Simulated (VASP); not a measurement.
# Pb (P6_3/mmc) in VASP: a series of runs

Runs on Pb. Level: PBE. Tasks: relaxation of shape and atoms at fixed volume, relaxation of cell and atoms.

Program: VASP 6.6.1. These are calculated values, not measurements. Logs are shortened: lines on timing, memory, paths and dates and some standing lists are left out, and cuts for length are marked.

## 1. The cell of the first run

It takes space group P6_3/mmc (No. 194, hexagonal). Conventional cell: a = 3.417 Å, b = 3.417 Å, c = 5.667 Å, α = 90.00°, β = 90.00°, γ = 120.00°. Pb (site symmetry -6m2) has 12 Pb at 3.42 to 3.45 Å within 4.5 Å.

This isn't the form of Pb at room conditions, which is fcc.

## 2. Relaxation of shape and atoms at fixed volume, PBE

The input, INCAR:

```
SYSTEM = Pb
PREC = Accurate
ENCUT = 500
EDIFF = 1E-7
ISMEAR = -1
SIGMA = 0.05
LREAL = .False.
LASPH = .True.
NELM = 120
ALGO = Normal
ISIF = 4
LWAVE = .False.
LCHARG = .False.
GGA = PE
IBRION = 2
NSW = 50
EDIFFG = -0.005
GGA_COMPAT = .False.
NELMIN = 4
```

The input, KPOINTS:

```
regular mesh
0
Gamma
  14 14 8
  0 0 0
```

The input, POSCAR:

```
Pb
1.0
    3.4166841278      0.0000000000      0.0000000000
   -1.7083420639      2.9589352514      0.0000000000
    0.0000000000      0.0000000000      5.6665397463
Pb
2
Direct
    0.3333333333      0.6666666667      0.2500000000
    0.6666666667      0.3333333333      0.7500000000
```

Potentials or basis: VASP PAW PBE potentials, release 64 (Pb_d).

Started as:

```sh
cat potpaw_PBE.64/Pb_d/POTCAR > POTCAR
mpirun -np 1 vasp_std > vasp.out
```

OUTCAR:

```text
SYSTEM = Pb
   PREC = Accurate
   ENCUT = 500
   EDIFF = 1E-7
   ISMEAR = -1
   LREAL = .False.
   LASPH = .True.
   NELM = 120
   ISIF = 4
   GGA = PE
   IBRION = 2
   NSW = 50
   EDIFFG = -0.005
   NELMIN = 4

 ion  position               nearest neighbor table
   1  0.333  0.667  0.250-   2 3.45   2 3.45   2 3.45   2 3.45   2 3.45   2 3.45
   2  0.667  0.333  0.750-   1 3.45   1 3.45   1 3.45   1 3.45   1 3.45   1 3.45

  LATTYP: Found a hexagonal cell.
 ALAT       =     3.4166841278
 C/A-ratio  =     1.6584909621

  Lattice vectors:

 A1 = (   3.4166841278,   0.0000000000,   0.0000000000)
 A2 = (  -1.7083420639,   2.9589352514,   0.0000000000)
 A3 = (   0.0000000000,   0.0000000000,   5.6665397463)

Analysis of symmetry for initial positions (statically):
=====================================================================
 Subroutine PRICEL returns:
 Original cell was already a primitive cell.

 Routine SETGRP: Setting up the symmetry group for a
 hexagonal supercell.

 Subroutine GETGRP returns: Found 24 space group operations
 (whereof 12 operations were pure point group operations)
 out of a pool of 24 trial point group operations.

The static configuration has the point symmetry D_3d.
 The point group associated with its full space group is D_6h.

Analysis of symmetry for dynamics (positions and initial velocities):
=====================================================================
 Subroutine PRICEL returns:
 Original cell was already a primitive cell.

 Routine SETGRP: Setting up the symmetry group for a
 hexagonal supercell.

 Subroutine GETGRP returns: Found 24 space group operations
 (whereof 12 operations were pure point group operations)
 out of a pool of 24 trial point group operations.

The dynamic configuration has the point symmetry D_3d.
 The point group associated with its full space group is D_6h.

 Subroutine INISYM returns: Found 24 space group operations
 (whereof 12 operations are pure point group operations),
 and found     1 'primitive' translations

----------------------------------------------------------------------------------------

                                     Primitive cell

  volume of cell :      57.2873

  direct lattice vectors                    reciprocal lattice vectors
     3.416684128  0.000000000  0.000000000     0.292681431  0.168979703  0.000000000
    -1.708342064  2.958935251  0.000000000     0.000000000  0.337959406  0.000000000
     0.000000000  0.000000000  5.666539746     0.000000000  0.000000000  0.176474541

  length of vectors
     3.416684128  3.416684128  5.666539746     0.337959406  0.337959406  0.176474541

  position of ions in fractional coordinates (direct lattice)
     0.333333333  0.666666667  0.250000000
     0.666666667  0.333333333  0.750000000

  ion indices of the primitive-cell ions
   primitive index   ion index
                 1           1
                 2           2

----------------------------------------------------------------------------------------

 KPOINTS: regular mesh

Automatic generation of k-mesh.
 Grid dimensions read from file:
 generate k-points for:   14   14    8

 Generating k-lattice:

  Cartesian coordinates                     Fractional coordinates (reciprocal lattice)
     0.020905817  0.012069979  0.000000000     0.071428571  0.000000000  0.000000000
     0.000000000  0.024139958  0.000000000     0.000000000  0.071428571  0.000000000
     0.000000000  0.000000000  0.022059318     0.000000000  0.000000000  0.125000000

  Length of vectors
     0.024139958  0.024139958  0.022059318

  Shift w.r.t. Gamma in fractional coordinates (k-lattice)
     0.000000000  0.000000000  0.000000000

 Subroutine IBZKPT returns following result:
 ===========================================

 Found    120 irreducible k-points:

 Following reciprocal coordinates:
            Coordinates               Weight
  0.000000  0.000000  0.000000      1.000000
  0.071429  0.000000  0.000000      6.000000
  0.142857  0.000000  0.000000      6.000000
  0.214286  0.000000  0.000000      6.000000
  0.285714  0.000000  0.000000      6.000000
  0.357143  0.000000  0.000000      6.000000
[... 16 lines left out ...]
  0.285714  0.285714  0.000000      6.000000
  0.357143  0.285714  0.000000      6.000000
 [... further k-points ...]
   k-points           NKPTS =    120   k-points in BZ     NKDIM =    120   number of bands    NBANDS=     18
   number of dos      NEDOS =    301   number of ions     NIONS =      2
   total plane-waves  NPLWV =  32928
   dimension x,y,z NGX =    28 NGY =   28 NGZ =   42
   dimension x,y,z NGXF=    56 NGYF=   56 NGZF=   84
   ions per type =               2
   NGX,Y,Z   is equivalent  to a cutoff of  13.62, 13.62, 12.32 a.u.
   NGXF,Y,Z  is equivalent  to a cutoff of  27.25, 27.25, 24.64 a.u.
 SYSTEM =  Pb
   PREC   = accura    normal or accurate (medium, high low for compatibility)
   ISTART =      0    job   : 0-new  1-cont  2-samecut
   ICHARG =      2    charge: 1-file 2-atom 10-const
   ISPIN  =      1    spin polarized calculation?
   LNONCOLLINEAR =      F non collinear calculations
   LSORBIT =      F    spin-orbit coupling
   LASPH  =      T    aspherical Exc in radial PAW
   ENCUT  =  500.0 eV  36.75 Ry    6.06 a.u.   6.23  6.23 10.33*2*pi/ulx,y,z
   NELM   =    120;   NELMIN=  4; NELMDL= -5     # of ELM steps
   EDIFF  = 0.1E-06   stopping-criterion for ELM
   LREAL  =      F    real-space projection
   EDIFFG = -.5E-02   stopping-criterion for IOM
   NSW    =     50    number of steps for IOM
   IBRION =      2    ionic relax: 0-MD 1-quasi-New 2-CG
   NFREE  =      1    steps in history (QN), initial steepest desc. (CG)
   ISIF   =      4    stress and relaxation
   ISYM   =      2    0-nonsym 1-usesym 2-fastsym
   POTIM  = 0.5000    time-step for ionic-motion
   TEBEG  =    0.0;   TEEND  =   0.0 temperature during run
   PSTRESS=    0.0 pullay stress
   NELECT =      28.0000    total number of electrons
   NUPDOWN=      -1.0000    fix difference up-down
   EMIN   =  10.00;   EMAX   =-10.00  energy-range for DOS
   EFERMI =   0.00;   METHOD = LEGACY
   ISMEAR =    -1;   SIGMA  =   0.05  broadening in eV -4-tet -1-fermi 0-gaus
   EFERMI_NEDOS =   21; number of points for ismear=-14 and -15
   IALGO  =     38    algorithm
   IMIX   =      4    mixing-type and parameters
     AMIX     =   0.40;   BMIX     =  1.00
     AMIX_MAG =   1.60;   BMIX_MAG =  1.00
  volume/ion in A,a.u.               =      28.64       193.30
  Fermi-wavevector in a.u.,A,eV,Ry     =   1.289560  2.436914 22.626000  1.662964
  Thomas-Fermi vector in A             =   2.421445
   LORBIT       =      0    0 simple, 1 ext, 2 COOP (PROOUT), +10 PAW based schemes
   GGA     = PE    functional components
   LHFCALC =     F    Hartree Fock is set to
   AEXX    =    0.0000 exact exchange contribution
   IVDW    =     0    specifies the selected vdW correction
   LEPSILON=     F    determine dielectric tensor
   LRPA    =     F    only Hartree local field effects (RPA)
 conjugate gradient relaxation of ions
 non-spin polarized calculation
  energy-cutoff  :      500.00
  volume of cell :       57.29
 maximum number of plane-waves:      1474
 NGX is ok and might be reduce to    28

--------------------------------------- Ionic step        1  -------------------------------------------

 number of electron      28.0000008 magnetization

 Free energy of the ion-electron system (eV)
  ---------------------------------------------------
  ext. energy  EPLUGINS =         0.00000000
  ---------------------------------------------------
  free energy    TOTEN  =        -7.00759240 eV

  energy without entropy =       -6.99897678  energy(sigma->0) =       -7.00328459

------------------------ aborting loop because EDIFF is reached ----------------------------------------

  FORCE on cell =-STRESS in cart. coord.  units (eV):
  Direction    XX          YY          ZZ          XY          YZ          ZX
  --------------------------------------------------------------------------------------
  -------------------------------------------------------------------------------------
  Total        1.8319796      1.8319796      1.9453464      0.0000000      0.0000000     -0.0000000
  in kB       51.2357375     51.2357375     54.4063128      0.0000000      0.0000000     -0.0000000
  external PRESSURE =      52.2925960 kB  Pullay stress =       0.0000000 kB
[... 165 lines left out ...]
  energy  without entropy=       -6.9994197267  energy(sigma->0) =       -7.00361783

--------------------------------------- Ionic step        6  -------------------------------------------

 number of electron      28.0000006 magnetization

 Free energy of the ion-electron system (eV)
  ---------------------------------------------------
  ext. energy  EPLUGINS =         0.00000000
  ---------------------------------------------------
  free energy    TOTEN  =        -7.00782889 eV

  energy without entropy =       -6.99938690  energy(sigma->0) =       -7.00360790

 E-fermi :   7.9214     XC(G=0): -10.4641

 val. band max:        7.9139415179   @ k =   0.3571   0.2143   0.0000
 cond. band min:       7.9237064594   @ k =   0.3571   0.2857   0.2500
 fundamental gap:      0.0097649415
 Fermi energy:         7.9213531686

 k-point     1 :       0.0000    0.0000    0.0000
  band No.  band energies     occupation
      1      -9.2390      2.00000
      2      -9.2059      2.00000
      3      -9.1748      2.00000
      4      -9.1748      2.00000
      5      -9.1512      2.00000
      6      -9.1512      2.00000
[... 10 lines left out ...]
     17      15.9110      0.00000
     18      15.9110      0.00000
[... 466 lines left out ...]
      2      -9.1585      2.00000
      3      -9.1173      2.00000
      4      -9.1083      2.00000
      5      -9.0899      2.00000
      6      -9.0409      2.00000
[... 10 lines left out ...]
     17       8.8946      0.00000
     18       9.4611      0.00000

 [... further k-points ...]

------------------------ aborting loop because EDIFF is reached ----------------------------------------

  FORCE on cell =-STRESS in cart. coord.  units (eV):
  Direction    XX          YY          ZZ          XY          YZ          ZX
  --------------------------------------------------------------------------------------
  -------------------------------------------------------------------------------------
  Total        1.8674056      1.8674056      1.8640828      0.0000000      0.0000000      0.0000000
  in kB       52.2265109     52.2265109     52.1335799      0.0000000      0.0000000      0.0000000
  external PRESSURE =      52.1955339 kB  Pullay stress =       0.0000000 kB
[... 17 lines left out ...]
  FREE ENERGIE OF THE ION-ELECTRON SYSTEM (eV)
  ---------------------------------------------------
  free  energy   TOTEN  =        -7.0078288934 eV

  energy  without entropy=       -6.9993869042  energy(sigma->0) =       -7.00360790

 reached required accuracy - stopping structural energy minimisation
```

Wall time 7.2 min (1 thread of Oxide Virtual Turin-like, shared host); peak memory 0.21 GiB.

Results:

* Free energy: -7.0078 eV
* Energy gained by relaxing: 0.1 meV/atom
* Ionic steps: 6
* Pressure after relaxing: 5.2 GPa
* Band gap on the k mesh: zero (bands 14 and 15 overlap by 8.02 eV)

Step by step:
```
step  energy change (eV)  largest force (eV/Å)  pressure (GPa)  volume (Å³)
   1              0.0000                0.0000            5.23        57.29
   2             -0.0002                0.0000            5.22        57.29
   3             -0.0002                0.0000            5.22        57.29
   4             -0.0002                0.0000            5.22        57.29
   5             -0.0002                0.0000            5.22        57.29
   6             -0.0002                0.0000            5.22        57.29
```

Final structure:
```
Pb
1.0
     3.41138    0.00000    0.00000
    -1.70569    2.95434    0.00000
     0.00000    0.00000    5.68416
Pb
2
Direct
  0.33333 0.66667 0.25000
  0.66667 0.33333 0.75000
```

Levels at points of the mesh, in eV from the Fermi level:
```csv
k point,band 11,band 12,band 13,band 14,band 15,band 16,band 17,band 18
"(0.00, 0.00, 0.00)",-12.14,-8.36,-4.52,6.15,6.15,7.61,7.99,7.99
"(0.50, 0.00, 0.00)",-8.32,-7.11,-3.09,-1.72,-0.54,1.76,2.29,5.90
"(0.00, 0.00, 0.50)",-10.91,-10.91,0.61,0.61,7.02,7.02,7.02,7.02
"(0.50, 0.00, 0.50)",-7.49,-7.49,-3.93,-3.93,3.62,3.62,3.69,3.69
```

Caveat: spin-orbit coupling is left out, which moves the levels of the heavy elements.

(Continued in part 2 of 2.)

The gap in the log of VASP goes by the Fermi energy; the results here count the filled bands.